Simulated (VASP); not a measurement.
KPrI4:

```
CELL_PARAMETERS angstrom
7.37607 0.00000 0.00000
-3.68803 6.38786 0.00000
0.00000 0.00000 5.79845
ATOMIC_POSITIONS crystal
K 0.00000 0.00000 0.00000
Pr 0.00000 0.00000 0.50000
I 0.33333 0.66667 0.00000
I 0.66667 0.33333 0.00000
I 0.33333 0.66667 0.50000
I 0.66667 0.33333 0.50000
```

The cell was generated, and may not be a known phase.

* Program: VASP 6.6.1
* Task: relaxation of cell and atoms
* Functional: PBE
* Potentials or basis: VASP PAW PBE potentials, release 64 (K_sv, Pr_3, I), 4f in core
* Cutoff: 500 eV
* k mesh: 2 × 2 × 2
* Occupations: gaussian, width 0.15 eV
* Spin: no spin polarisation

At the start: pressure 3.3 GPa; volume 45.53 Å³/atom.

How do energy, volume and symmetry change on relaxing?

Over 13 steps the energy falls by 787.0 meV/atom and the volume is 52.37 Å³/atom (+15.0 %); space group P6/mmm (No. 191, to 0.1 Å) before and after.

The path:
```
step  energy change (eV)  largest force (eV/Å)  pressure (GPa)  volume (Å³)
   1              0.0000                0.0000            3.31       273.21
   2             -2.4804                0.0000           -2.40       303.75
   3             -2.6927                0.0000           -2.55       307.73
   4             -3.1826                0.0000           -2.52       314.60
   5             -4.2469                0.0000           -1.99       324.16
   6             -4.4047                0.0000            1.36       328.06
   7             -4.6887                0.0000           -0.68       328.41
   8             -4.6993                0.0000           -0.51       328.60
   9             -4.7026                0.0000           -0.37       328.72
  10             -4.7081                0.0000            0.06       321.11
  11             -4.7091                0.0000           -0.07       323.25
  12             -4.7135                0.0000           -0.06       321.00
  13             -4.7223                0.0000           -0.05       314.25
```

Final structure:
```
K Pr I
1.0
     6.07483    0.00000    0.00000
    -3.03742    5.26096    0.00000
     0.00000    0.00000    9.83274
K Pr I
1 1 4
Direct
  0.00000 0.00000 0.00000
  0.00000 0.00000 0.50000
  0.33333 0.66667 0.00000
  0.66667 0.33333 0.00000
  0.33333 0.66667 0.50000
  0.66667 0.33333 0.50000
```

Caveat: the k points lie up to 0.60 Å⁻¹ apart in the final cell; the volume moved by over 15 % at a fixed basis, so the end points are rough; the run has no spin polarisation.

Run time: the PBE cell relaxation behind this (6 atoms in its input) needed 6.5 min of wall time on one MPI rank of Intel Xeon 6975P-C (Granite Rapids). Launch command: `mpirun -np 1 vasp_std > vasp.out`. The host was shared with other jobs, which can slow a run.
